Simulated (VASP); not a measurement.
# Li31BF32 (a cell with a defect) in VASP: single point with PBEsol

Aim: the single point of Li31BF32 (a cell with a defect) with PBEsol.

All numbers are computed with VASP 6.6.1; they aren't measurements. Logs are shortened: lines on timing, memory, paths and dates and some standing lists are left out, and cuts for length are marked.

## (1) The cell of the first run

The cell holds a defect, 64 atoms: a = 8.015 Å, b = 8.015 Å, c = 8.015 Å, α = 90.00°, β = 90.00°, γ = 90.00°.

## (2) Single point, PBEsol

Contents of INCAR:

```
SYSTEM = Li31BF32
PREC = Accurate
ENCUT = 650
EDIFF = 1E-6
ISMEAR = -1
SIGMA = 0.05
LREAL = Auto
LASPH = .True.
NELM = 120
ALGO = Normal
ISIF = 2
LWAVE = .False.
LCHARG = .False.
GGA = PS
NELECT = 318.0
ISYM = 0
NBANDS = 198
GGA_COMPAT = .False.
```

Contents of KPOINTS:

```
Automatic mesh
0
Gamma
  1 1 1
  0.25 0.25 0.25
```

Contents of POSCAR:

```
Li31BF32
1.0
    8.0151850000      0.0000000000      0.0000000000
    0.0000000000      8.0151850000      0.0000000000
    0.0000000000      0.0000000000      8.0151850000
F Li B
32 31 1
Direct
    0.2517140000      0.0001660000      0.0018540000
    0.2576960000      0.0002020000      0.5011180000
    0.2518410000      0.5001750000      0.0082980000
    0.2275270000      0.5000960000      0.4974510000
    0.7465870000      0.0001710000      0.0005690000
    0.7356990000      0.0001590000      0.5008530000
    0.7490150000      0.5001750000      0.0024480000
    0.7279430000      0.5002240000      0.4797730000
    0.9986740000      0.2502780000      0.0012520000
    0.9959950000      0.2491490000      0.4995080000
    0.9986810000      0.7500600000      0.0012600000
    0.9960340000      0.7511710000      0.4994940000
    0.5004400000      0.2491730000      0.0039000000
    0.4969360000      0.3432020000      0.5031300000
    0.5004260000      0.7511830000      0.0039410000
    0.4968050000      0.6571410000      0.5030060000
    0.9993640000      0.0001670000      0.2533430000
    0.9980790000      0.0001730000      0.7482210000
    0.9974910000      0.5001640000      0.2509300000
    0.9916340000      0.5001630000      0.7480900000
    0.4990810000      0.0001760000      0.2642260000
    0.4988140000      0.0001350000      0.7422380000
    0.5201670000      0.5001160000      0.2719940000
    0.5024800000      0.5002470000      0.7724060000
    0.2568930000      0.2522890000      0.2555430000
    0.2525670000      0.2517380000      0.7474010000
    0.2569100000      0.7480440000      0.2555760000
    0.2525330000      0.7486010000      0.7473650000
    0.7433380000      0.2507660000      0.2565910000
    0.7443580000      0.2522920000      0.7430310000
    0.7433410000      0.7495720000      0.2565950000
    0.7443860000      0.7480520000      0.7430450000
    0.0012930000      0.0001690000      0.9986460000
    0.0100200000      0.0001810000      0.5025190000
    0.0057720000      0.5001690000      0.9941540000
    0.0033850000      0.5001730000      0.5042540000
    0.4974140000      0.0001570000      0.9899210000
    0.4936800000      0.0001710000      0.5062470000
    0.4956710000      0.5001660000      0.9965470000
    0.2462700000      0.2501920000      0.9999320000
    0.2325370000      0.2604190000      0.5020480000
    0.2462800000      0.7501200000      0.9999490000
    0.2325620000      0.7398580000      0.5020430000
    0.7523780000      0.2462920000      0.9987270000
    0.7684680000      0.2307210000      0.5024830000
    0.7523850000      0.7540580000      0.9987470000
    0.7685220000      0.7696430000      0.5025190000
    0.2465420000      0.0001540000      0.2511550000
    0.2486650000      0.0001690000      0.7512700000
    0.2304740000      0.5001280000      0.2529630000
    0.2544310000      0.5001690000      0.7455030000
    0.7524160000      0.0001680000      0.2475210000
    0.7487790000      0.0001840000      0.7533910000
    0.7749370000      0.5001660000      0.2250010000
    0.7469730000      0.5002110000      0.7694640000
    0.0011870000      0.2462820000      0.2475500000
    0.9999910000      0.2502160000      0.7536490000
    0.0012030000      0.7540430000      0.2475570000
    0.0000070000      0.7501490000      0.7536610000
    0.4974200000      0.2306890000      0.2314100000
    0.4978890000      0.2604740000      0.7673660000
    0.4974550000      0.7696210000      0.2314610000
    0.4978830000      0.7399310000      0.7673990000
    0.5519220000      0.5001690000      0.4480190000
```

Potentials or basis: VASP PAW PBE potentials, release 64 (F, Li_sv, B).

Launch:

```
$ cat potpaw_PBE.64/F/POTCAR potpaw_PBE.64/Li_sv/POTCAR potpaw_PBE.64/B/POTCAR > POTCAR
$ mpirun -np 1 vasp_std > vasp.out
```

OUTCAR:

```text
SYSTEM = Li31BF32
   PREC = Accurate
   ENCUT = 650
   EDIFF = 1E-6
   ISMEAR = -1
   LREAL = Auto
   LASPH = .True.
   NELM = 120
   ISIF = 2
   GGA = PS
   NELECT = 318.0
   ISYM = 0

 ion  position               nearest neighbor table
   1  0.252  0.000  0.002-  37 1.97  48 2.00  40 2.00  42 2.00  33 2.01  49 2.01
   2  0.258  0.000  0.501-  38 1.89  34 1.99  48 2.01  49 2.01  41 2.10  43 2.10
   3  0.252  0.500  0.008-  39 1.96  50 1.97  35 1.98  42 2.00  40 2.01  51 2.11
   4  0.228  0.500  0.497-  36 1.80  41 1.92  43 1.92  50 1.96  51 2.00
   5  0.747  0.000  0.001-  46 1.97  44 1.97  52 1.98  53 1.98  37 2.00  33 2.04
   6  0.736  0.000  0.501-  47 1.87  45 1.87  38 1.94  53 2.03  52 2.03  34 2.20
   7  0.749  0.500  0.002-  54 1.80  55 1.87  39 2.03  46 2.04  44 2.04  35 2.06
   8  0.728  0.500  0.480-  64 1.43  54 2.08  47 2.19  45 2.19  36 2.22
   9  0.999  0.250  0.001-  44 1.97  56 1.97  40 1.98  57 1.98  35 2.00  33 2.00
  10  0.996  0.249  0.500-  45 1.83  41 1.90  34 2.00  36 2.01  56 2.02  57 2.04
  11  0.999  0.750  0.001-  46 1.97  58 1.97  42 1.98  59 1.98  35 2.00  33 2.00
  12  0.996  0.751  0.499-  47 1.83  43 1.90  34 2.00  36 2.01  58 2.02  59 2.04
  13  0.500  0.249  0.004-  60 1.83  61 1.90  37 2.00  39 2.01  44 2.02  40 2.04
  14  0.497  0.343  0.503-  64 1.40  61 2.22  41 2.22
  15  0.500  0.751  0.004-  62 1.83  63 1.90  37 2.00  39 2.01  46 2.02  42 2.04
  16  0.497  0.657  0.503-  64 1.40  43 2.22  63 2.22
  17  0.999  0.000  0.253-  56 1.97  58 1.97  52 1.98  48 1.98  34 2.00  33 2.04
  18  0.998  0.000  0.748-  34 1.97  53 2.00  59 2.00  57 2.00  33 2.01  49 2.01
  19  0.997  0.500  0.251-  54 1.80  50 1.87  36 2.03  58 2.04  56 2.04  35 2.06
  20  0.992  0.500  0.748-  36 1.96  55 1.97  35 1.98  57 2.00  59 2.01  51 2.11
  21  0.499  0.000  0.264-  60 1.87  62 1.87  38 1.94  48 2.03  52 2.03  37 2.20
  22  0.499  0.000  0.742-  38 1.89  37 1.99  53 2.01  49 2.01  63 2.10  61 2.10
  23  0.520  0.500  0.272-  64 1.43  54 2.08  60 2.19  62 2.19  39 2.22
  24  0.502  0.500  0.772-  39 1.80  63 1.92  61 1.92  55 1.96  51 2.00
  25  0.257  0.252  0.256-  60 1.95  41 1.99  50 2.00  48 2.02  40 2.05  56 2.05
  26  0.253  0.252  0.747-  61 1.97  41 1.97  51 1.99  49 2.02  40 2.02  57 2.03
  27  0.257  0.748  0.256-  62 1.95  43 1.99  50 2.00  48 2.02  42 2.05  58 2.05
  28  0.253  0.749  0.747-  43 1.97  63 1.97  51 1.99  49 2.02  59 2.02  42 2.03
  29  0.743  0.251  0.257-  45 1.99  60 1.99  52 2.01  54 2.03  56 2.07  44 2.07
  30  0.744  0.252  0.743-  45 1.95  61 1.99  55 2.00  53 2.02  57 2.05  44 2.05
  31  0.743  0.750  0.257-  62 1.99  47 1.99  52 2.01  54 2.03  46 2.07  58 2.07
  32  0.744  0.748  0.743-  47 1.95  63 1.99  55 2.00  53 2.02  59 2.05  46 2.05
  33  0.001  0.000  0.999-   9 2.00  11 2.00   1 2.01  18 2.01  17 2.04   5 2.04
  34  0.010  0.000  0.503-  18 1.97   2 1.99  10 2.00  17 2.00  12 2.00   6 2.20
  35  0.006  0.500  0.994-  20 1.98   3 1.98   9 2.00  11 2.00   7 2.06  19 2.06
  36  0.003  0.500  0.504-   4 1.80  20 1.96  12 2.01  10 2.01  19 2.03   8 2.22
  37  0.497  0.000  0.990-   1 1.97  22 1.99  15 2.00   5 2.00  13 2.00  21 2.20
  38  0.494  0.000  0.506-   2 1.89  22 1.89   6 1.94  21 1.94
  39  0.496  0.500  0.997-  24 1.80   3 1.96  13 2.01  15 2.01   7 2.03  23 2.22
  40  0.246  0.250  1.000-   9 1.98   1 2.00   3 2.01  26 2.02  13 2.04  25 2.05
  41  0.233  0.260  0.502-  10 1.90   4 1.92  26 1.97  25 1.99   2 2.10  14 2.22
  42  0.246  0.750  1.000-  11 1.98   1 2.00   3 2.00  28 2.03  15 2.04  27 2.05
  43  0.233  0.740  0.502-  12 1.90   4 1.92  28 1.97  27 1.99   2 2.10  16 2.22
  44  0.752  0.246  0.999-   5 1.97   9 1.97  13 2.02   7 2.04  30 2.05  29 2.07
  45  0.768  0.231  0.502-  10 1.83   6 1.87  30 1.95  29 1.99   8 2.19
  46  0.752  0.754  0.999-   5 1.97  11 1.97  15 2.02   7 2.04  32 2.05  31 2.07
  47  0.769  0.770  0.503-  12 1.83   6 1.87  32 1.95  31 1.99   8 2.19
  48  0.247  0.000  0.251-  17 1.98   1 2.00   2 2.01  27 2.02  25 2.02  21 2.03
  49  0.249  0.000  0.751-  22 2.01   2 2.01   1 2.01  18 2.01  28 2.02  26 2.02
  50  0.230  0.500  0.253-  19 1.87   4 1.96   3 1.97  25 2.00  27 2.00
  51  0.254  0.500  0.746-  26 1.99  28 1.99  24 2.00   4 2.00   3 2.11  20 2.11
  52  0.752  0.000  0.248-  17 1.98   5 1.98  31 2.01  29 2.01   6 2.03  21 2.03
  53  0.749  0.000  0.753-   5 1.98  18 2.00  22 2.01  30 2.02  32 2.02   6 2.03
  54  0.775  0.500  0.225-   7 1.80  19 1.80  29 2.03  31 2.03  23 2.08   8 2.08
  55  0.747  0.500  0.769-   7 1.87  24 1.96  20 1.97  32 2.00  30 2.00
  56  0.001  0.246  0.248-  17 1.97   9 1.97  10 2.02  19 2.04  25 2.05  29 2.07
  57  1.000  0.250  0.754-   9 1.98  18 2.00  20 2.00  26 2.03  10 2.04  30 2.05
  58  0.001  0.754  0.248-  17 1.97  11 1.97  12 2.02  19 2.04  27 2.05  31 2.07
  59  0.000  0.750  0.754-  11 1.98  18 2.00  20 2.01  28 2.02  12 2.04  32 2.05
  60  0.497  0.231  0.231-  13 1.83  21 1.87  25 1.95  29 1.99  23 2.19
  61  0.498  0.260  0.767-  13 1.90  24 1.92  26 1.97  30 1.99  22 2.10  14 2.22
  62  0.497  0.770  0.231-  15 1.83  21 1.87  27 1.95  31 1.99  23 2.19
  63  0.498  0.740  0.767-  15 1.90  24 1.92  28 1.97  32 1.99  22 2.10  16 2.22
  64  0.552  0.500  0.448-  14 1.40  16 1.40   8 1.43  23 1.43

IMPORTANT INFORMATION: All symmetrisations will be switched off!
NOSYMM: (Re-)initialisation of all symmetry stuff for point group C_1.
[... 181 lines left out ...]
   number of dos      NEDOS =    301   number of ions     NIONS =     64
   total plane-waves  NPLWV = 343000
   dimension x,y,z NGX =    70 NGY =   70 NGZ =   70
   dimension x,y,z NGXF=   140 NGYF=  140 NGZF=  140
   ions per type =              32  31   1
   NGX,Y,Z   is equivalent  to a cutoff of  14.52, 14.52, 14.52 a.u.
   NGXF,Y,Z  is equivalent  to a cutoff of  29.04, 29.04, 29.04 a.u.
 SYSTEM =  Li31BF32
   PREC   = accura    normal or accurate (medium, high low for compatibility)
   ISTART =      0    job   : 0-new  1-cont  2-samecut
   ICHARG =      2    charge: 1-file 2-atom 10-const
   ISPIN  =      1    spin polarized calculation?
   LNONCOLLINEAR =      F non collinear calculations
   LSORBIT =      F    spin-orbit coupling
   LASPH  =      T    aspherical Exc in radial PAW
   ENCUT  =  650.0 eV  47.77 Ry    6.91 a.u.  16.66 16.66 16.66*2*pi/ulx,y,z
   NELM   =    120;   NELMIN=  2; NELMDL= -5     # of ELM steps
   EDIFF  = 0.1E-05   stopping-criterion for ELM
   LREAL  =      T    real-space projection
   EDIFFG = 0.1E-04   stopping-criterion for IOM
   NSW    =      0    number of steps for IOM
   IBRION =     -1    ionic relax: 0-MD 1-quasi-New 2-CG
   NFREE  =      0    steps in history (QN), initial steepest desc. (CG)
   ISIF   =      2    stress and relaxation
   ISYM   =      0    0-nonsym 1-usesym 2-fastsym
   POTIM  = 0.5000    time-step for ionic-motion
   TEBEG  =    0.0;   TEEND  =   0.0 temperature during run
   PSTRESS=    0.0 pullay stress
   NELECT =     318.0000    total number of electrons
   NUPDOWN=      -1.0000    fix difference up-down
   EMIN   =  10.00;   EMAX   =-10.00  energy-range for DOS
   EFERMI =   0.00;   METHOD = LEGACY
   ISMEAR =    -1;   SIGMA  =   0.05  broadening in eV -4-tet -1-fermi 0-gaus
   EFERMI_NEDOS =   21; number of points for ismear=-14 and -15
   IALGO  =     38    algorithm
   IMIX   =      4    mixing-type and parameters
     AMIX     =   0.40;   BMIX     =  1.00
     AMIX_MAG =   1.60;   BMIX_MAG =  1.00
  volume/ion in A,a.u.               =       8.05        54.29
  Fermi-wavevector in a.u.,A,eV,Ry     =   1.394131  2.634526 26.444309  1.943602
  Thomas-Fermi vector in A             =   2.517710
   LORBIT       =      0    0 simple, 1 ext, 2 COOP (PROOUT), +10 PAW based schemes
   GGA     = PS    functional components
   LHFCALC =     F    Hartree Fock is set to
   AEXX    =    0.0000 exact exchange contribution
   IVDW    =     0    specifies the selected vdW correction
   LEPSILON=     F    determine dielectric tensor
   LRPA    =     F    only Hartree local field effects (RPA)
 non-spin polarized calculation
  energy-cutoff  :      650.00
  volume of cell :      514.92
 maximum number of plane-waves:     19339
 NGX is ok and might be reduce to    70

 number of electron     317.9999954 magnetization

 Free energy of the ion-electron system (eV)
  ---------------------------------------------------
  ext. energy  EPLUGINS =         0.00000000
  ---------------------------------------------------
  free energy    TOTEN  =      -322.80041876 eV

  energy without entropy =     -322.80041876  energy(sigma->0) =     -322.80041876

 E-fermi :   0.5631     XC(G=0): -10.1981

 val. band max:       -0.8650584306   @ k =  -0.2500   0.2500   0.2500
 cond. band min:       7.7864195676   @ k =  -0.2500   0.2500   0.2500
 fundamental gap:      8.6514779982
 Fermi energy:         0.5631159850

 k-point     1 :       0.2500    0.2500    0.2500
  band No.  band energies     occupation
      1     -41.5642      2.00000
      2     -41.2304      2.00000
      3     -41.2272      2.00000
      4     -41.2250      2.00000
      5     -41.2222      2.00000
      6     -41.1284      2.00000
[... 685 lines left out ...]
    170      10.4020      0.00000
    171      10.6543      0.00000
 [bands above 171 left out]

------------------------ aborting loop because EDIFF is reached ----------------------------------------

  FORCE on cell =-STRESS in cart. coord.  units (eV):
  Direction    XX          YY          ZZ          XY          YZ          ZX
  --------------------------------------------------------------------------------------
  -------------------------------------------------------------------------------------
  Total       -7.9806134    -13.2288149     -7.9845357      0.0031462      0.0022299     -0.6630372
  in kB      -24.8316858    -41.1614693    -24.8438899      0.0097894      0.0069382     -2.0630409
  external PRESSURE =     -30.2790150 kB  Pullay stress =       0.0000000 kB

 VOLUME and BASIS-vectors are now :
 -----------------------------------------------------------------------------
  energy-cutoff  :      650.00
  volume of cell :      514.92
      direct lattice vectors                 reciprocal lattice vectors
     8.015185000  0.000000000  0.000000000     0.124763184  0.000000000  0.000000000
     0.000000000  8.015185000  0.000000000     0.000000000  0.124763184  0.000000000
     0.000000000  0.000000000  8.015185000     0.000000000  0.000000000  0.124763184

 POSITION                                       TOTAL-FORCE (eV/Angst)
 -----------------------------------------------------------------------------------
      2.01753      0.00133      0.01486         0.001841      0.000171      0.001110
      2.06548      0.00162      4.01655        -0.014312     -0.000622     -0.002588
      2.01855      4.00900      0.06651         0.002232      0.000203     -0.007784
      1.82367      4.00836      3.98716         0.037545      0.001555      0.007673
      5.98403      0.00137      0.00456        -0.004766     -0.000485      0.002055
      5.89676      0.00127      4.01443         0.008021      0.000701     -0.003080
[... 56 lines left out ...]
      3.99062      5.93068      6.15084        -0.004073      0.012549     -0.024853
      4.42376      4.00895      3.59096        -0.028521      0.001094      0.027584
 -----------------------------------------------------------------------------------
    total drift:                                0.006874     -0.000428     -0.002776

  FREE ENERGIE OF THE ION-ELECTRON SYSTEM (eV)
  ---------------------------------------------------
  free  energy   TOTEN  =      -322.8004187607 eV

  energy  without entropy=     -322.8004187607  energy(sigma->0) =     -322.80041876
```

It took 23 min on 1 thread of AMD EPYC 7R13, shared host; peak memory 0.89 GiB.

Results:

- Free energy: -322.8004 eV
- Largest force: 0.189 eV/Å

Forces on the atoms (eV/Å):
```
F    0.002  0.000  0.001
F   -0.014 -0.001 -0.003
F    0.002  0.000 -0.008
F    0.038  0.002  0.008
F   -0.005  0.000  0.002
F    0.008  0.001 -0.003
F   -0.002  0.000 -0.013
F    0.165  0.000  0.035
F   -0.004 -0.001  0.004
F    0.012  0.002  0.001
F   -0.004 -0.002  0.004
F    0.012 -0.001  0.001
F   -0.002  0.003 -0.012
F   -0.059 -0.170  0.055
F    0.000 -0.002 -0.012
F   -0.054  0.168  0.058
F   -0.002  0.000  0.005
F   -0.001  0.001 -0.003
F    0.012  0.000  0.002
F    0.007  0.000 -0.002
F    0.003  0.000 -0.008
F    0.003  0.000  0.014
F   -0.036 -0.001 -0.164
F   -0.008 -0.002 -0.037
F   -0.007  0.004 -0.004
F   -0.006  0.002  0.005
F   -0.009 -0.005 -0.005
F   -0.006 -0.001  0.006
F    0.003  0.005 -0.003
F    0.005  0.004  0.008
F    0.004 -0.005 -0.003
F    0.005 -0.004  0.009
Li   0.001  0.001 -0.001
Li  -0.004  0.000  0.001
Li   0.002  0.002 -0.003
Li  -0.042 -0.001 -0.001
Li  -0.001  0.001  0.005
Li  -0.001  0.000  0.003
Li   0.002  0.000  0.044
Li   0.008  0.000  0.001
Li   0.025 -0.013  0.004
Li   0.008  0.000  0.001
Li   0.024  0.012  0.003
Li  -0.003  0.006 -0.003
Li  -0.023  0.018  0.001
Li  -0.002 -0.006 -0.002
Li  -0.025 -0.019  0.001
Li   0.007  0.001  0.002
Li   0.004  0.001 -0.004
Li   0.023  0.001 -0.005
Li  -0.009  0.001  0.009
Li  -0.004 -0.003  0.004
Li  -0.002  0.000 -0.007
Li  -0.022  0.002  0.021
Li   0.005 -0.001 -0.024
Li   0.002  0.006  0.003
Li   0.000 -0.001 -0.007
Li   0.002 -0.006  0.001
Li  -0.001 -0.001 -0.008
Li   0.001  0.019  0.023
Li  -0.004 -0.011 -0.024
Li   0.000 -0.018  0.024
Li  -0.004  0.013 -0.025
B   -0.029  0.001  0.028
```

Caveat: the cell carries a net charge on a neutralising background, which shifts energy and pressure; the cell is charged against a uniform background, so pressure and absolute levels hang on convention; the PAW data sets were made with another functional, which shifts forces and pressure a little.
